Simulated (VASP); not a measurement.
**AgH12O6F: single point with PBE+D3(BJ)**

AgH12O6F:

```
O H Ag F
1.0
     6.07318    0.00000    0.00000
     0.00000    6.07318    0.00000
     0.00000    0.00000    6.07318
O H Ag F
6 12 1 1
Direct
  0.93783 0.07751 0.61525
  0.09883 0.87444 0.04294
  0.84183 0.51209 0.21511
  0.21821 0.41701 0.80352
  0.48576 0.95792 0.71338
  0.40914 0.16654 0.29583
  0.81180 0.97936 0.64001
  0.00802 0.01660 0.48805
  0.06698 0.91211 0.89233
  0.23452 0.78535 0.01740
  0.90827 0.64307 0.14569
  0.69593 0.54214 0.25718
  0.29436 0.27180 0.81794
  0.32686 0.48610 0.71287
  0.46419 0.01066 0.56789
  0.47175 0.79961 0.70092
  0.28198 0.18890 0.20339
  0.46686 0.31302 0.33129
  0.89852 0.47789 0.63499
  0.56519 0.54635 0.55431
```

```
Program                : VASP 6.6.1
Task                   : single point
Functional             : PBE
Dispersion             : D3(BJ)
Potentials or basis    : VASP PAW PBE potentials, release 64 (O, H, Ag, F)
Cutoff                 : 520 eV
k mesh                 : 1 × 1 × 1
Occupations            : fermi-dirac, width 0.02 eV
Spin                   : no spin polarisation
Dipole correction      : no
Further INCAR settings : ALGO = Normal; EDIFF = 1e-06; NBANDS = 49
```

The pressure is 1.0 GPa and the largest force is 2.490 eV/Å. The dispersion energy per atom is -0.045 eV.

Forces on the atoms (eV/Å):
```
O   -0.365 -0.289  0.793
O    1.150 -1.069  0.490
O    2.289 -0.661 -0.725
O    0.074 -1.131  0.939
O    0.283 -0.003  1.830
O    0.450  0.091  0.401
H   -0.490  0.183  0.164
H    0.558 -0.200 -0.932
H   -0.592  0.665 -0.906
H   -0.741  0.520  0.560
H   -0.151  0.063  0.050
H   -1.643  0.762  0.547
H   -0.949  0.269 -0.031
H    1.359  0.923 -1.094
H   -0.426  0.611 -1.763
H    0.308 -0.512 -0.350
H   -0.404 -0.069 -0.234
H   -0.140 -0.118  0.202
Ag   0.263 -0.065  0.079
F   -0.834  0.031 -0.021
```

Stress tensor (GPa, compression positive):
```
 2.01  0.96 -0.45
 0.96 -0.56 -0.75
-0.45 -0.75  1.47
```

Levels at points of the mesh, in eV from the Fermi level:
| k point | band 29 | band 30 | band 31 | band 32 | band 33 | band 34 | band 35 | band 36 | band 37 | band 38 |
| --- | --- | --- | --- | --- | --- | --- | --- | --- | --- | --- |
| (0.00, 0.00, 0.00) | -1.69 | -1.52 | -1.42 | -1.13 | -0.50 | 2.27 | 5.39 | 6.37 | 6.83 | 6.84 |

It took 40 s on 1 thread of Intel(R) Xeon(R) Processor (Emerald Rapids), with other jobs on the host, peak memory 0.32 GiB.

Caveat: the k points lie up to 1.03 Å⁻¹ apart, too coarse for converged energies, forces and pressures.
